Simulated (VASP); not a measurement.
Wanted: the native input for a VASP 6.6.1 run.

| Item | Value |
| --- | --- |
| Task | single point |
| Functional | PBE |
| Potentials or basis | VASP PAW PBE potentials, release 64 (Sc_sv, Al) |
| Cutoff | 500 eV |
| k mesh | 7 × 7 × 7 |
| Occupations | gaussian, width 0.024 eV |
| Spin | no spin polarisation |
| Dipole correction | no |
| Further INCAR settings | ALGO = Normal; EDIFF = 1e-06; NBANDS = 18 |

The structure of ScAl3 lies in POSCAR:

```
ScAl3
1.0
    4.0878065700      0.0000000000      0.0000000000
    0.0000000000      4.0878065700      0.0000000000
    0.0000000000      0.0000000000      4.0878065700
Sc Al
1 3
Direct
    0.0000000000      0.0000000000      0.0000000000
    0.5000000000      0.5000000000      0.0000000000
    0.0000000000      0.5000000000      0.5000000000
    0.5000000000      0.0000000000      0.5000000000
```

These files were run (other wordings do the same):

INCAR

```
SYSTEM = ScAl3
PREC = Accurate
ENCUT = 500
EDIFF = 1E-6
ISMEAR = 0
SIGMA = 0.024
LREAL = .FALSE.
LASPH = .TRUE.
NELM = 120
ALGO = Normal
ISIF = 2
LWAVE = .FALSE.
LCHARG = .FALSE.
GGA = PE
NBANDS = 18
GGA_COMPAT = .FALSE.
```

KPOINTS

```
Automatic mesh
0
G
  7 7 7
  0 0 0
```

Potentials or basis: VASP PAW PBE potentials, release 64 (Sc_sv, Al).

Command:

```sh
$ cat potpaw_PBE.64/Sc_sv/POTCAR potpaw_PBE.64/Al/POTCAR > POTCAR
$ mpirun -np 1 vasp_std > vasp.out
```

It gave:

| Property | Result |
| --- | --- |
| Pressure | 1.1 GPa |
| Band gap on the k mesh | zero (bands 10 and 11 overlap by 3.68 eV) |

It took 30 s on 1 thread of Intel Xeon 8259CL (shared host), peak memory 0.17 GiB.
